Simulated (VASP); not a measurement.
Input of a VASP 6.6.1 run:

INCAR

```
ALGO     = Normal         # electronic algorithm
EDIFF    = 1E-6           # SCF threshold, eV
ENCUT    = 520            # plane-wave cutoff, eV
GGA      = PE             # functional
ISIF     = 2              # what is computed and relaxed
ISMEAR   = -1             # smearing method
LASPH    = T              # aspherical terms in the spheres
LCHARG   = T              # write CHGCAR
LELF     = T              # ELF
LREAL    = F              # projectors in reciprocal space
LVHAR    = T            
LWAVE    = F              # write WAVECAR
NBANDS   = 28             # bands
NELM     = 80             # most SCF steps
PREC     = Accurate       # precision mode
SIGMA    = 0.02           # smearing width, eV
```

KPOINTS

```
k-points
0
Gamma
  4 4 4
```

POSCAR

```
GePbSe2
1.0
    2.0796469279      1.2006847137      6.8689716582
   -2.0796469279      1.2006847137      6.8689716582
    0.0000000000     -2.4013694273      6.8689716582
Ge Pb Se
1 1 2
Direct
    0.9815718341     -0.0014830165      0.0089076929
    0.4913580474      0.4938820335      0.5115863018
    0.2762724409      0.2347677995      0.2663526892
    0.7781708904      0.7140710674      0.7426017370
```

Potentials or basis: VASP PAW PBE potentials, release 64 (Ge_d, Pb_d, Se).

Run with:

```sh
$ cat potpaw_PBE.64/Ge_d/POTCAR potpaw_PBE.64/Pb_d/POTCAR potpaw_PBE.64/Se/POTCAR > POTCAR
$ mpirun -np 1 vasp_std > vasp.out
```

**Question.** Predict the pressure.

**Answer.** 1.3 GPa.

**Question.** Predict the largest force.

**Answer.** 0.290 eV/Å.

**Question.** Estimate the band gap on the k mesh.

**Answer.** 0.40 eV, direct.

Forces on the atoms (eV/Å):
```
Ge  -0.103 -0.061  0.131
Pb   0.068  0.033 -0.204
Se   0.113  0.097  0.249
Se  -0.077 -0.069 -0.176
```

Caveat: the k points lie up to 0.44 Å⁻¹ apart; spin-orbit coupling is left out, which moves the levels of the heavy elements. A k mesh can miss the band edges.

Cost: the PBE single point behind this (4 atoms in its input) took 3.9 min (wall time) on one MPI rank of Intel Xeon Platinum 8488C (Sapphire Rapids). The host was shared with other jobs.
